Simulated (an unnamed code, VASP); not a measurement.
**WSe2 in VASP and in the unnamed code**

```xyz
6
Lattice="3.3210 0.0000 0.0000 -1.6605 2.8761 0.0000 0.0000 0.0000 15.0438" Properties=species:S:1:pos:R:3 pbc="T T T"
W     1.6605    0.9587   11.2829
W     0.0000    1.9174    3.7610
Se    0.0000    1.9174   12.9609
Se    1.6605    0.9587    5.4390
Se    0.0000    1.9174    9.6048
Se    1.6605    0.9587    2.0829
```

Alike in both runs: functional PBE; k mesh 12 × 12 × 2; occupations gaussian, width 0.02 eV; no spin polarisation.

The unnamed code relaxed the structure, and its values are those at the end. VASP's run is a single point on that final structure, the one shown.

|  | VASP | unnamed code |
| --- | --- | --- |
| version | VASP 6.6.1 | unnamed code |
| potentials or method | VASP PAW PBE potentials, release 64 (W_sv, Se) | scalar-relativistic, plane waves, PAW |
| plane-wave cutoff (eV) | 520 | 420 |
| valence electrons in the cell | 52 | 92 |

The unnamed code gave:

| Property | Result |
| --- | --- |
| gap on the k mesh at the Fermi level (eV) | 1.46 |
| least direct gap on the mesh (eV) | 1.52 |
| pressure (GPa) | 0.0 |
| rms of the force components (eV/Å) | 0.001 |

Task: What did VASP give for the same quantities?

Result: gap on the k mesh at the Fermi level (eV): 1.46; least direct gap on the mesh (eV): 1.52; pressure (GPa): 0.3; rms of the force components (eV/Å): 0.021.

VASP's potentials hold 52 valence electrons a cell and the unnamed code's 92, so a difference there can come from the potentials and not from the codes.

Neither program's run includes spin-orbit coupling.

Cost of the runs:

- unnamed code: 39 s of wall time on 1 thread of an Arm Neoverse V1, started by `dft run input.yaml --threads 1 --pin off --max-ram 2560MiB --backend cpu --events-out ev --progress --plain --runs-dir out`.

Each run was timed once on a host shared with other jobs, which can slow it. The unnamed code's time covers its whole relaxation, of 2 steps. The unnamed code was a development build. These times show the scale of the cost.
